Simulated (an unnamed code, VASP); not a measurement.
## PtSe2 in VASP and in the unnamed code

The input INCAR:

```
  ALGO = Normal
  DIPOL = 0.5 0.5 0.418
  EDIFF = 1E-6
  ENCUT = 400
  GGA = PE
  GGA_COMPAT = F
  IDIPOL = 3
  ISIF = 2
  ISMEAR = 0
  IVDW = 12
  LASPH = T
  LCHARG = F
  LDIPOL = T
  LREAL = F
  LWAVE = F
  NBANDS = 43
  NELM = 120
  NELMDL = -8
  PREC = Accurate
  SIGMA = 0.04
```

File KPOINTS:

```
k-points
0
Gamma
  6 6 1
```

File POSCAR:

```
PtSe2
1.0
    5.5563566622      3.2079640582      0.0000000000
   -5.5563566622      3.2079640582      0.0000000000
    0.0000000000      0.0000000000     20.8200000000
Se Pt
6 3
Direct
    0.3333330000      0.3333330000      0.3545123850
    0.6655739566      0.9987446016      0.3544138067
   -0.0005026004      0.6653901395      0.3545734390
    0.3319553827      0.9993967073      0.4818212789
    0.6670419369      0.6661629767      0.4814743165
   -0.0008514077      0.3319073688      0.4816273084
   -0.0003976195     -0.0007556470      0.4179249519
    0.3327849029      0.6660375900      0.4183963922
    0.6659426290      0.3321782115      0.4182020075
```

Input for the unnamed code:

```yaml
crystal:
  lattice:
    - [5.5563566622, 3.2079640582, 0.0]
    - [-5.5563566622, 3.2079640582, 0.0]
    - [0.0, 0.0, 20.82]
  atoms:
    - { symbol: Se, position: [0.333333, 0.333333, 0.354512385] }
    - { symbol: Se, position: [0.6655739566, 0.9987446016, 0.3544138067] }
    - { symbol: Se, position: [-0.0005026004, 0.6653901395, 0.354573439] }
    - { symbol: Pt, position: [-0.0003976195, -0.000755647, 0.4179249519] }
    - { symbol: Pt, position: [0.3327849029, 0.66603759, 0.4183963922] }
    - { symbol: Pt, position: [0.665942629, 0.3321782115, 0.4182020075] }
    - { symbol: Se, position: [0.3319553827, 0.9993967073, 0.4818212789] }
    - { symbol: Se, position: [0.6670419369, 0.6661629767, 0.4814743165] }
    - { symbol: Se, position: [-0.0008514077, 0.3319073688, 0.4816273084] }
basis:
  ecutwfc: 420
kpoints:
  mp_grid: { grid: [6, 6, 1] }
hamiltonian:
  xc: pbe
  dispersion: d3bj
  pseudopotentials: { kind: paw, paw: { folder: soft_1 } }
scf:
  occupations: { method: gaussian, width: 0.04 }
  n_extra_bands: 9
  max_iter: 160
output:
  forces: true
  eigenvalues: true
  write_density: true
  write_potential: true
  elf: true
  volumetric_format: npy
efield:
  axis: 3
  dipole_correction: true
```

Alike in both runs: task single point; functional PBE; dispersion D3(BJ); k mesh 6 × 6 × 1; occupations gaussian, width 0.04 eV; no spin polarisation.

|  | VASP | unnamed code |
| --- | --- | --- |
| version | VASP 6.6.1 | unnamed code |
| potentials or method | VASP PAW PBE potentials, release 64 (Se, Pt), cutoff 400 eV | scalar-relativistic, plane waves, PAW |
| valence electrons in the cell | 66 | 150 |

```csv
,VASP,unnamed code,unnamed code less VASP
gap on the k mesh at the Fermi level (eV),1.44,1.45,+0.009
least direct gap on the mesh (eV),1.53,1.54,+0.007
rms of the force components (eV/Å),0.024,0.024,-0.0003
```

VASP's potentials hold 66 valence electrons a cell and the unnamed code's 150, so a difference there can come from the potentials and not from the codes.

Spin-orbit coupling is off throughout.

How long it took:

|  | VASP | unnamed code |
| --- | --- | --- |
| wall time | not given | 19 s |
| run on | 1 core | 4 threads |
| processor | Intel Xeon 8259CL | AMD EPYC 9R45 (Zen 5) |
| launch command | `mpirun -np 1 vasp_std > vasp.out` | `dft run input.yaml --threads 4 --pin off --max-ram 12288MiB --backend cpu --events-out ev --progress --plain --runs-dir out` |

Each time is that of a single run on a shared host, so it is rough. A run may also have computed things that aren't shown. The unnamed code was a development build. These times show the scale of the cost.
